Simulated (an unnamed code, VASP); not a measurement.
**Two plane-wave programs on CsCl**

The input INCAR:

```
SYSTEM = CsCl
ALGO = Normal ; EDIFF = 1E-8
ENCUT = 400 ; GGA = PE
GGA_COMPAT = .FALSE. ; ISIF = 2
ISMEAR = -1 ; LASPH = .TRUE.
LCHARG = .FALSE. ; LEFG = .TRUE.
LREAL = .FALSE. ; LWAVE = .FALSE.
NBANDS = 15 ; NELM = 120
PREC = Accurate ; SIGMA = 0.02
```

File KPOINTS:

```
k-points
0
G
  6 6 6
  0 0 0
```

The input POSCAR:

```
CsCl
1.0
    0.0000000000      3.4504969794      3.4504969794
    3.4504969794      0.0000000000      3.4504969794
    3.4504969794      3.4504969794      0.0000000000
Cs Cl
1 1
Direct
    0.0000000000      0.0000000000      0.0000000000
    0.5000000000      0.5000000000      0.5000000000
```

Input for the unnamed code:

```yaml
crystal:
  lattice:
    - [0.0, 3.4504969794, 3.4504969794]
    - [3.4504969794, 0.0, 3.4504969794]
    - [3.4504969794, 3.4504969794, 0.0]
  atoms:
    - { symbol: Cs, position: [0.0, 0.0, 0.0] }
    - { symbol: Cl, position: [0.5, 0.5, 0.5] }
kpoints:
  mp_grid: { grid: [6, 6, 6] }
scf:
  occupations: { method: fermi_dirac, width: 0.02 }
hamiltonian:
  xc: pbe
  pseudopotentials: { kind: paw }
output:
  forces: true
  stress: true
  eigenvalues: true
  efg: { contact_densities: true }
```

Change from the starting cell: volume scaled by 0.95, PAW files.

Alike in both runs: task electric field gradients; functional PBE; k mesh 6 × 6 × 6; occupations fermi-dirac, width 0.02 eV; no spin polarisation.

```csv
,VASP,unnamed code
version,VASP 6.6.1,unnamed code
potentials or method,"VASP PAW PBE potentials, release 64 (Cs_sv, Cl)","PAW with the unnamed code's default frozen-core files, scalar-relativistic"
plane-wave cutoff (eV),400,420
valence electrons in the cell,16,16
```

```tsv
	VASP	unnamed code	unnamed code less VASP
gap on the k mesh at the Fermi level (eV)	5.03	5.04	+0.007
pressure (GPa)	1.1	1.1	-0.01
```

Spin-orbit coupling is off throughout.
